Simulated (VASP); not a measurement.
Write the native input for VASP 6.6.1 that does the following.

* Task: single point
* Functional: r2SCAN
* Potentials or basis: VASP PAW PBE potentials, release 64 (B, P)
* Cutoff: 550 eV
* k mesh: 8 × 6 × 8
* Occupations: gaussian, width 0.02 eV
* Spin: no spin polarisation
* Dipole correction: no
* Further INCAR settings: ALGO = Normal; EDIFF = 1e-06; NBANDS = 16

Crystal: BP.

```xyz
4
Lattice="3.2160 0.0000 0.0000 0.0000 4.5482 0.0000 0.0000 0.0000 3.2160" Properties=species:S:1:pos:R:3 pbc="T T T"
B     0.0000    0.0000    0.0000
B     1.6080    2.2741    1.6080
P     1.6080    1.1370    0.0000
P     0.0000    3.4111    1.6080
```

One way to write it, as run:

POSCAR

```
BP
1.0
    3.2160328007      0.0000000000      0.0000000000
    0.0000000000      4.5481571438      0.0000000000
    0.0000000000      0.0000000000      3.2160328007
B P
2 2
Direct
    0.0000000000      0.0000000000      0.0000060500
    0.5000000000      0.5000000000      0.5000060500
    0.5000000000      0.2500000000      0.0000060500
    0.0000000000      0.7500000000      0.5000060500
```

INCAR.step1

```
SYSTEM = BP
ALGO = Normal
EDIFF = 1E-5
ENCUT = 550
GGA = PE
GGA_COMPAT = .FALSE.
ISMEAR = 0
LASPH = .TRUE.
LCHARG = .FALSE.
LREAL = .FALSE.
LWAVE = .TRUE.
NBANDS = 16
NELM = 120
PREC = Accurate
SIGMA = 0.02
```

INCAR.step2

```
SYSTEM = BP
ALGO = Normal
EDIFF = 1E-6
ENCUT = 550
GGA_COMPAT = .FALSE.
ISIF = 2
ISMEAR = 0
ISTART = 1
LASPH = .TRUE.
LCHARG = .TRUE.
LELF = .TRUE.
LMIXTAU = .TRUE.
LREAL = .FALSE.
LVHAR = .TRUE.
LWAVE = .FALSE.
METAGGA = R2SCAN
NBANDS = 16
NELM = 120
PREC = Accurate
SIGMA = 0.02
```

KPOINTS

```
k-points
0
G
  8 6 8
  0 0 0
```

Potentials or basis: VASP PAW PBE potentials, release 64 (B, P).

The run is started by

```sh
$ cat potpaw_PBE.64/B/POTCAR potpaw_PBE.64/P/POTCAR > POTCAR
$ cp INCAR.step1 INCAR
$ mpirun -np 1 vasp_std > vasp.out
$ cp INCAR.step2 INCAR
$ mpirun -np 1 vasp_std > vasp.out
```

Results of the run:

The pressure is -1.8 GPa and the band gap on the k mesh is 1.45 eV.

Caveat: the PAW data sets were made with another functional, which shifts forces and pressure a little.

Wall time 5.2 min on 1 thread of Intel Xeon 8481C (shared host), peak memory 0.19 GiB.
